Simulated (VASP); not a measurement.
# AcS (P-6m2) in VASP: single point with PBEsol

Aim: the single point of AcS with PBEsol.

Program: VASP 6.6.1. These are calculated values, not measurements. Logs are shortened: lines on timing, memory, paths and dates and some standing lists are left out, and cuts for length are marked.

## Step 1: The cell of the first run

The structure is hexagonal, space group P-6m2 (No. 187). Conventional cell: a = 4.035 Å, b = 4.035 Å, c = 3.931 Å, α = 90.00°, β = 90.00°, γ = 120.00°. Within 4.1 Å of Ac (site symmetry -6m2) lie 6 S at 3.05 Å and 8 Ac at 3.93 to 4.04 Å. Within 4.1 Å of S (site symmetry -6m2) lie 6 Ac at 3.05 Å and 8 S at 3.93 to 4.04 Å.

## Step 2: Single point, PBEsol

File POSCAR:

```
AcS
1.0
    4.0353335166      0.0000000000      0.0000000000
   -2.0176667583      3.4947013381      0.0000000000
    0.0000000000      0.0000000000      3.9309134651
Ac S
1 1
Direct
    0.0000000000      0.0000000000      0.0000000000
    0.6666666667      0.3333333333      0.5000000000
```

File INCAR.step1:

```
  ALGO = Normal
  EDIFF = 1E-6
  ENCUT = 520
  GGA = PS
  ISIF = 2
  ISMEAR = 0
  LASPH = True
  LCHARG = True
  LMAXMIX = 6
  LREAL = False
  LWAVE = False
  NBANDS = 16
  NELM = 100
  PREC = Accurate
  SIGMA = 0.05
```

File KPOINTS.step1:

```
k-points
0
Gamma
  10 10 8
```

File INCAR.step2:

```
  ALGO = Normal
  EDIFF = 1E-6
  ENCUT = 520
  GGA = PS
  ICHARG = 11
  ISIF = 2
  ISMEAR = -5
  LASPH = True
  LCHARG = False
  LMAXMIX = 6
  LORBIT = 10
  LREAL = False
  LWAVE = False
  NBANDS = 16
  NEDOS = 2001
  NELM = 100
  PREC = Accurate
  SIGMA = 0.05
```

File KPOINTS.step2:

```
k-points
0
Gamma
  15 15 12
```

Potentials or basis: VASP PAW PBE potentials, release 64 (Ac, S).

Launch:

```sh
cat potpaw_PBE.64/Ac/POTCAR potpaw_PBE.64/S/POTCAR > POTCAR
cp INCAR.step1 INCAR
cp KPOINTS.step1 KPOINTS
mpirun -np 1 vasp_std > vasp.out
cp INCAR.step2 INCAR
cp KPOINTS.step2 KPOINTS
mpirun -np 1 vasp_std > vasp.out
```

OUTCAR:

```text
EDIFF = 1E-6
   ENCUT = 520
   GGA = PS
   ICHARG = 11
   ISIF = 2
   ISMEAR = -5
   LASPH = True
   LORBIT = 10
   LREAL = False
   NELM = 100
   PREC = Accurate

 ion  position               nearest neighbor table
   1  0.000  0.000  0.000-   2 3.05   2 3.05   2 3.05   2 3.05   2 3.05   2 3.05
   2  0.667  0.333  0.500-   1 3.05   1 3.05   1 3.05   1 3.05   1 3.05   1 3.05

  LATTYP: Found a hexagonal cell.
 ALAT       =     4.0353335166
 C/A-ratio  =     0.9741235635

  Lattice vectors:

 A1 = (   4.0353335166,   0.0000000000,   0.0000000000)
 A2 = (  -2.0176667583,   3.4947013381,   0.0000000000)
 A3 = (   0.0000000000,   0.0000000000,   3.9309134651)

Analysis of symmetry for initial positions (statically):
=====================================================================
 Subroutine PRICEL returns:
 Original cell was already a primitive cell.

 Routine SETGRP: Setting up the symmetry group for a
 hexagonal supercell.

 Subroutine GETGRP returns: Found 12 space group operations
 (whereof 12 operations were pure point group operations)
 out of a pool of 24 trial point group operations.

The static configuration has the point symmetry D_3h.

Analysis of symmetry for dynamics (positions and initial velocities):
=====================================================================
 Subroutine PRICEL returns:
 Original cell was already a primitive cell.

 Routine SETGRP: Setting up the symmetry group for a
 hexagonal supercell.

 Subroutine GETGRP returns: Found 12 space group operations
 (whereof 12 operations were pure point group operations)
 out of a pool of 24 trial point group operations.

The dynamic configuration has the point symmetry D_3h.

 Subroutine INISYM returns: Found 12 space group operations
 (whereof 12 operations are pure point group operations),
 and found     1 'primitive' translations

----------------------------------------------------------------------------------------

                                     Primitive cell

  volume of cell :      55.4349

  direct lattice vectors                    reciprocal lattice vectors
     4.035333517  0.000000000  0.000000000     0.247810992  0.143073743  0.000000000
    -2.017666758  3.494701338  0.000000000     0.000000000  0.286147485  0.000000000
     0.000000000  0.000000000  3.930913465     0.000000000  0.000000000  0.254393796

  length of vectors
     4.035333517  4.035333517  3.930913465     0.286147485  0.286147485  0.254393796

  position of ions in fractional coordinates (direct lattice)
     0.000000000  0.000000000  0.000000000
     0.666666667  0.333333333  0.500000000

  ion indices of the primitive-cell ions
   primitive index   ion index
                 1           1
                 2           2

----------------------------------------------------------------------------------------

 KPOINTS: k-points

Automatic generation of k-mesh.
 Grid dimensions read from file:
 generate k-points for:   15   15   12

 Generating k-lattice:

  Cartesian coordinates                     Fractional coordinates (reciprocal lattice)
     0.016520733  0.009538250  0.000000000     0.066666667  0.000000000  0.000000000
     0.000000000  0.019076499  0.000000000     0.000000000  0.066666667  0.000000000
     0.000000000  0.000000000  0.021199483     0.000000000  0.000000000  0.083333333

  Length of vectors
     0.019076499  0.019076499  0.021199483

  Shift w.r.t. Gamma in fractional coordinates (k-lattice)
     0.000000000  0.000000000  0.000000000

 TETIRR: Found   2748 inequivalent tetrahedra from    16200

 Subroutine IBZKPT returns following result:
 ===========================================

 Found    189 irreducible k-points:

 Following reciprocal coordinates:
            Coordinates               Weight
  0.000000  0.000000  0.000000      1.000000
  0.066667 -0.000000  0.000000      6.000000
  0.133333  0.000000  0.000000      6.000000
  0.200000 -0.000000  0.000000      6.000000
  0.266667  0.000000  0.000000      6.000000
  0.333333 -0.000000  0.000000      6.000000
[... 16 lines left out ...]
  0.333333  0.200000  0.000000     12.000000
  0.400000  0.200000  0.000000      6.000000
 [... further k-points ...]
   k-points           NKPTS =    189   k-points in BZ     NKDIM =    189   number of bands    NBANDS=     16
   number of dos      NEDOS =   2001   number of ions     NIONS =      2
   total plane-waves  NPLWV =  27000
   dimension x,y,z NGX =    30 NGY =   30 NGZ =   30
   dimension x,y,z NGXF=    60 NGYF=   60 NGZF=   60
   ions per type =               1   1
   NGX,Y,Z   is equivalent  to a cutoff of  12.36, 12.36, 12.69 a.u.
   NGXF,Y,Z  is equivalent  to a cutoff of  24.72, 24.72, 25.38 a.u.
 SYSTEM =  unknown system
   PREC   = accura    normal or accurate (medium, high low for compatibility)
   ISTART =      0    job   : 0-new  1-cont  2-samecut
   ICHARG =     11    charge: 1-file 2-atom 10-const
   ISPIN  =      1    spin polarized calculation?
   LNONCOLLINEAR =      F non collinear calculations
   LSORBIT =      F    spin-orbit coupling
   LASPH  =      T    aspherical Exc in radial PAW
   ENCUT  =  520.0 eV  38.22 Ry    6.18 a.u.   7.50  7.50  7.31*2*pi/ulx,y,z
   NELM   =    100;   NELMIN=  2; NELMDL=  0     # of ELM steps
   EDIFF  = 0.1E-05   stopping-criterion for ELM
   LREAL  =      F    real-space projection
   EDIFFG = 0.1E-04   stopping-criterion for IOM
   NSW    =      0    number of steps for IOM
   IBRION =     -1    ionic relax: 0-MD 1-quasi-New 2-CG
   NFREE  =      0    steps in history (QN), initial steepest desc. (CG)
   ISIF   =      2    stress and relaxation
   ISYM   =      2    0-nonsym 1-usesym 2-fastsym
   POTIM  = 0.5000    time-step for ionic-motion
   TEBEG  =    0.0;   TEEND  =   0.0 temperature during run
   PSTRESS=    0.0 pullay stress
   NELECT =      17.0000    total number of electrons
   NUPDOWN=      -1.0000    fix difference up-down
   EMIN   =  10.00;   EMAX   =-10.00  energy-range for DOS
   EFERMI =   0.00;   METHOD = LEGACY
   ISMEAR =    -5;   SIGMA  =   0.05  broadening in eV -4-tet -1-fermi 0-gaus
   EFERMI_NEDOS =   21; number of points for ismear=-14 and -15
   IALGO  =     38    algorithm
   IMIX   =      4    mixing-type and parameters
     AMIX     =   0.40;   BMIX     =  1.00
     AMIX_MAG =   1.60;   BMIX_MAG =  1.00
  volume/ion in A,a.u.               =      27.72       187.05
  Fermi-wavevector in a.u.,A,eV,Ry     =   1.103986  2.086231 16.582571  1.218785
  Thomas-Fermi vector in A             =   2.240452
   LORBIT       =     10    0 simple, 1 ext, 2 COOP (PROOUT), +10 PAW based schemes
   GGA     = PS    functional components
   LHFCALC =     F    Hartree Fock is set to
   AEXX    =    0.0000 exact exchange contribution
   IVDW    =     0    specifies the selected vdW correction
   LEPSILON=     F    determine dielectric tensor
   LRPA    =     F    only Hartree local field effects (RPA)
 non-spin polarized calculation
 Fermi weights with tetrahedron method with Bloechl corrections
  energy-cutoff  :      520.00
  volume of cell :       55.43
 maximum number of plane-waves:      1521
 NGX is ok and might be reduce to    30

 number of electron      17.0000000 magnetization

 Free energy of the ion-electron system (eV)
  ---------------------------------------------------
  ext. energy  EPLUGINS =         0.00000000
  ---------------------------------------------------
  free energy    TOTEN  =       -12.59360776 eV

  energy without entropy =      -12.59360776  energy(sigma->0) =      -12.59360776

 E-fermi :   7.5586     XC(G=0): -10.2160

 val. band max:        7.5507818896   @ k =   0.0667   0.0667   0.2500
 cond. band min:       7.5539919323   @ k =   0.2667   0.0667   0.4167
 fundamental gap:      0.0032100427
 Fermi energy:         7.5586112697

 k-point     1 :       0.0000    0.0000    0.0000
  band No.  band energies     occupation
      1     -27.9425      2.00000
      2      -7.5251      2.00000
      3      -7.4036      2.00000
      4      -7.4036      2.00000
      5      -6.2815      2.00000
      6       4.0399      2.00000
[... 8 lines left out ...]
     15      11.5321      0.00000
     16      12.7244      0.00000

 k-point     2 :       0.0667   -0.0000    0.0000
  band No.  band energies     occupation
      1     -27.9398      2.00000
      2      -7.5473      2.00000
      3      -7.5162      2.00000
      4      -7.4159      2.00000
      5      -6.1468      2.00000
      6       3.8902      2.00000
[... 8 lines left out ...]
     15      11.7712      0.00000
     16      12.7379      0.00000

 k-point     3 :       0.1333    0.0000    0.0000
  band No.  band energies     occupation
      1     -27.9323      2.00000
      2      -7.8526      2.00000
      3      -7.4910      2.00000
      4      -7.4502      2.00000
      5      -5.8666      2.00000
      6       3.5432      2.00000
[... 8 lines left out ...]
     15      12.0928      0.00000
     16      12.7321      0.00000

 k-point     4 :       0.2000   -0.0000    0.0000
  band No.  band energies     occupation
      1     -27.9213      2.00000
      2      -8.1871      2.00000
      3      -7.5000      2.00000
      4      -7.4534      2.00000
      5      -5.5678      2.00000
      6       3.1524      2.00000
[... 8 lines left out ...]
     15      12.2505      0.00000
     16      12.9005      0.00000
[... 324 lines left out ...]
 k-point    22 :       0.2667    0.2000    0.0000
  band No.  band energies     occupation
      1     -27.8842      2.00000
      2      -8.8331      2.00000
      3      -7.8847      2.00000
      4      -7.3244      2.00000
      5      -4.7952      2.00000
      6       2.5050      2.00000
[... 8 lines left out ...]
     15      12.8923      0.00000
     16      12.9337      0.00000

 k-point    23 :       0.3333    0.2000    0.0000
  band No.  band energies     occupation
      1     -27.8780      2.00000
      2      -8.9071      2.00000
      3      -7.9629      2.00000
      4      -7.3024      2.00000
      5      -4.6812      2.00000
      6       2.4420      2.00000
[... 8 lines left out ...]
     15      12.8219      0.00000
     16      13.0776      0.00000

 k-point    24 :       0.4000    0.2000    0.0000
  band No.  band energies     occupation
      1     -27.8758      2.00000
      2      -8.9320      2.00000
      3      -7.9909      2.00000
      4      -7.2946      2.00000
      5      -4.6416      2.00000
      6       2.4214      2.00000
[... 8 lines left out ...]
     15      12.7970      0.00000
     16      13.1420      0.00000

 [... further k-points ...]

------------------------ aborting loop because EDIFF is reached ----------------------------------------

  FORCE on cell =-STRESS in cart. coord.  units (eV):
  Direction    XX          YY          ZZ          XY          YZ          ZX
  --------------------------------------------------------------------------------------
  -------------------------------------------------------------------------------------
  Total        0.0107299      0.0107299     -0.0247603     -0.0000000      0.0000000      0.0000000
  in kB        0.3101152      0.3101152     -0.7156231     -0.0000000      0.0000000      0.0000000
  external PRESSURE =      -0.0317976 kB  Pullay stress =       0.0000000 kB

 VOLUME and BASIS-vectors are now :
 -----------------------------------------------------------------------------
  energy-cutoff  :      520.00
  volume of cell :       55.43
      direct lattice vectors                 reciprocal lattice vectors
     4.035333517  0.000000000  0.000000000     0.247810992  0.143073743  0.000000000
    -2.017666758  3.494701338  0.000000000     0.000000000  0.286147485  0.000000000
     0.000000000  0.000000000  3.930913465     0.000000000  0.000000000  0.254393796

 POSITION                                       TOTAL-FORCE (eV/Angst)
 -----------------------------------------------------------------------------------
      0.00000      0.00000      0.00000        -0.000000      0.000000      0.000000
      2.01767      1.16490      1.96546         0.000000     -0.000000      0.000000
 -----------------------------------------------------------------------------------
    total drift:                               -0.000154      0.000089      0.000000

  FREE ENERGIE OF THE ION-ELECTRON SYSTEM (eV)
  ---------------------------------------------------
  free  energy   TOTEN  =       -12.5936077631 eV

  energy  without entropy=      -12.5936077631  energy(sigma->0) =      -12.59360776

 total charge

# of ion       s       p       d       f       tot
--------------------------------------------------
    1        2.056   5.585   0.661   0.100   8.402
    2        1.318   2.404   0.000   0.000   3.722
--------------------------------------------------
tot          3.375   7.989   0.661   0.100  12.124
```

Wall time 84 s (1 thread of Intel Xeon 6975P-C (Granite Rapids), shared host); peak memory 0.32 GiB.

Results:

```yaml
Valence_electrons_inside_the_program's_atomic_spheres: Ac 8.40; S 3.72
```

Levels at points of the mesh, in eV from the Fermi level:
```csv
k point,band 5,band 6,band 7,band 8,band 9,band 10,band 11,band 12,band 13,band 14
"(0.00, 0.00, 0.00)",-13.84,-3.52,-3.52,-2.84,-1.57,0.09,2.75,2.75,3.93,3.93
"(0.00, 0.00, 0.50)",-11.80,-5.95,-3.50,-3.50,1.14,1.14,1.38,2.31,2.31,3.58
```

Caveat: the PAW data sets were made with another functional, which shifts forces and pressure a little; spin-orbit coupling is left out, which moves the levels of the heavy elements; an odd number of electrons without spin polarisation forces a metal; a magnetic or distorted state may lie lower.
